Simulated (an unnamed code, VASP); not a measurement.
Zr3TiN4 in VASP and in the unnamed code

```
Zr Ti N
1.0
     4.52728    0.00000    0.00000
     0.00000    4.52728    0.00000
     0.00000    0.00000    4.52728
Zr Ti N
3 1 4
Direct
  0.00000 0.00000 0.50000
  0.50000 0.00000 0.00000
  0.00000 0.50000 0.00000
  0.50000 0.50000 0.50000
  0.50000 0.50000 0.00000
  0.00000 0.50000 0.50000
  0.50000 0.00000 0.50000
  0.00000 0.00000 0.00000
```

Alike in both runs: task relaxation of cell and atoms; functional PBE; k mesh 8 × 8 × 8; occupations gaussian, width 0.1 eV; no spin polarisation.

|  | VASP | unnamed code |
| --- | --- | --- |
| version | VASP 6.6.1 | unnamed code |
| potentials or method | VASP PAW PBE potentials, release 64 (Zr_sv, Ti_sv, N) | scalar-relativistic, plane waves, PAW |
| plane-wave cutoff (eV) | 600 | 420 |
| valence electrons in the cell | 68 | 68 |

```tsv
	VASP	unnamed code	unnamed code less VASP
gap on the k mesh at the Fermi level, each at its own relaxed structure (eV)	none	none	-
relaxed volume (Å³/atom)	11.61	11.60	-0.009
relaxed length of the cell vector where the two differ most in proportion (Å)	4.528	4.527	-0.0012
```

A gap of «none» marks a metal or a gap that the smearing closes.

Cost of the runs:

|  | VASP | unnamed code |
| --- | --- | --- |
| wall time | not given | 5.5 s |
| run on | 1 core | 4 threads |
| processor | Intel Xeon Platinum 8259CL (Skylake/Cascade Lake) | Arm Neoverse V1 |
| launch command | `mpirun -np 1 vasp_std > vasp.out` | `dft run input.yaml --threads 4 --pin off --max-ram 8192MiB --backend cpu --events-out ev --progress --plain --runs-dir out` |

Each time is that of a single run on a shared host, so it is rough. The unnamed code's time covers its whole relaxation, of 2 steps. The unnamed code was a development build.
